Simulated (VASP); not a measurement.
# SrAs2Ru2: single point with LDA

The system is SrAs2Ru2.

```
Sr As Ru
1.0
    -2.07113    2.07113    5.37825
     2.07113   -2.07113    5.37825
     2.07113    2.07113   -5.37825
Sr As Ru
1 2 2
Cartesian
  0.0000 0.0000 0.0000
  0.0000 0.0000 6.8640
  0.0000 0.0000 3.8926
  2.0711 0.0000 2.6891
  0.0000 2.0711 2.6891
```

```
Program                 : VASP 6.6.1
Task                    : single point
Functional              : LDA
Potentials or basis     : VASP PAW LDA potentials, release 64 (Sr_sv, As, Ru_pv)
Cutoff                  : 400 eV
k mesh                  : 12 × 12 × 12
Occupations             : gaussian, width 0.1 eV
Spin                    : no spin polarisation
Dipole correction       : no
k mesh for the DOS      : 18 × 18 × 18
Occupations for the DOS : tetrahedron
Further INCAR settings  : ALGO = Normal; EDIFF = 1e-06
```

| Quantity | Value |
| --- | --- |
| Valence electrons inside the program's atomic spheres | Sr 8.04; As 2.89; Ru 12.84 |

Levels at points of the mesh, in eV from the Fermi level:
```
           k point  band 20  band 21  band 22  band 23  band 24  band 25  band 26  band 27  band 28
(0.00, 0.00, 0.00)    -1.30    -1.13    -0.42    -0.41    -0.41     0.60     1.00     2.26     2.58
(0.50, 0.00, 0.00)    -2.33    -2.14    -2.09    -1.48    -0.94     0.92     1.58     2.04     2.86
(0.50, 0.50, 0.00)    -2.65    -2.51    -1.01    -0.93    -0.87    -0.85    -0.06     1.17     1.35
(0.50, 0.50, 0.50)    -2.07    -0.41    -0.04    -0.04     0.21     1.00     1.05     2.36     3.41
```

Wall time 29 min on 1 thread of Intel Xeon 8259CL, on a shared host, peak memory 0.88 GiB.
